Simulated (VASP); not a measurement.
Zr3Al2Sn2: single point with r2SCAN

Zr3Al2Sn2:

```xyz
7
Lattice="0.0000 0.0000 3.7839 4.2213 0.0000 0.0000 2.1107 9.2216 -1.8920" Properties=species:S:1:pos:R:3 pbc="T T T"
Sn    4.2213    6.4689    0.0000
Sn    2.1107    2.7528    1.8920
Al    2.1107    8.0250    0.0000
Al    4.2213    1.1966    1.8920
Zr    2.1107    0.0000    0.0000
Zr    4.2213    3.5354    0.0000
Zr    2.1107    5.6862    1.8920
```

- Program: VASP 6.6.1
- Task: single point
- Functional: r2SCAN
- Potentials or basis: VASP PAW PBE potentials, release 64 (Sn_d, Al, Zr_sv)
- Cutoff: 520 eV
- k mesh: 5 × 5 × 5
- Occupations: fermi-dirac, width 0.1 eV
- Spin: no spin polarisation
- Dipole correction: no
- Further INCAR settings: ALGO = Normal; EDIFF = 1e-07; NBANDS = 44

```json
{"Pressure": "0.0 GPa", "Largest force": "0.016 eV/Å", "Band gap on the k mesh": "zero (bands 35 and 36 overlap by 0.50 eV)"}
```

Forces on the atoms (eV/Å):
```
Sn   0.000  0.016  0.000
Sn   0.000 -0.016  0.000
Al   0.000  0.003  0.000
Al   0.000 -0.003  0.000
Zr   0.000  0.000  0.000
Zr   0.000 -0.004  0.000
Zr   0.000  0.004  0.000
```

Levels at points of the mesh, in eV from the Fermi level:
```tsv
k point	band 32	band 33	band 34	band 35	band 36	band 37	band 38	band 39
(0.00, 0.00, 0.00)	-0.82	-0.74	-0.71	0.26	0.85	0.93	1.20	1.53
```

Wall time 7.9 min on 1 thread of Intel(R) Xeon(R) Platinum 8124M CPU @ 3.00GHz (Skylake/Cascade Lake), on a shared host, peak memory 0.35 GiB.

Caveat: the PAW data sets were made with another functional, which shifts forces and pressure a little; spin-orbit coupling is left out, which moves the levels of the heavy elements.
